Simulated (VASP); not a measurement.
A run of VASP 6.6.1 is set up as follows.

The input INCAR:

```
ALGO = Normal ; EDIFF = 1E-6
ENCUT = 500 ; GGA = PE
GGA_COMPAT = False ; ISIF = 2
ISMEAR = 0 ; LASPH = True
LCHARG = False ; LREAL = False
LWAVE = False ; NBANDS = 36
NELM = 120 ; PREC = Accurate
SIGMA = 0.15
```

Contents of KPOINTS:

```
k-points
0
Gamma
  3 3 3
```

File POSCAR:

```
ZnCdTeS4
1.0
   -2.9846477476      3.5472910049      3.4682188711
    2.9846477476     -3.5472910049      3.4682188711
    2.9846477476      3.5472910049     -3.4682188711
Zn Cd Te S
1 1 1 4
Direct
    0.5000000000      0.5000000000      0.0000000000
    0.0000000000      0.0000000000      0.0000000000
    0.5000000000      0.0000000000      0.5000000000
    0.5000000000      0.5000000000      0.5000000000
    0.0000000000      0.5000000000      0.0000000000
    0.5000000000      0.0000000000      0.0000000000
    0.0000000000      0.0000000000      0.5000000000
```

Potentials or basis: VASP PAW PBE potentials, release 64 (Zn, Cd, Te, S).

Launch:

```bash
$ cat potpaw_PBE.64/Zn/POTCAR potpaw_PBE.64/Cd/POTCAR potpaw_PBE.64/Te/POTCAR potpaw_PBE.64/S/POTCAR > POTCAR
$ mpirun -np 1 vasp_std > vasp.out
```

**Question.** What does it give for the band gap on the k mesh?

**Answer.** Zero (bands 27 and 28 overlap by 0.57 eV).

**Question.** What does it give for the pressure?

**Answer.** -0.1 GPa.

Stress tensor (GPa, compression positive):
```
-0.26  0.00  0.00
 0.00  0.00  0.00
 0.00  0.00  0.00
```

Caveat: the k points lie up to 0.46 Å⁻¹ apart, too coarse for converged energies and pressures of a metal; semilocal functionals underestimate gaps, and a narrow one can read as zero; spin-orbit coupling is left out, which moves the levels of the heavy elements.

Cost: the PBE single point behind this (7 atoms in its input) took 60 s (wall time) on one MPI rank of Intel Xeon (Emerald Rapids). The host was shared, so the time is rough.
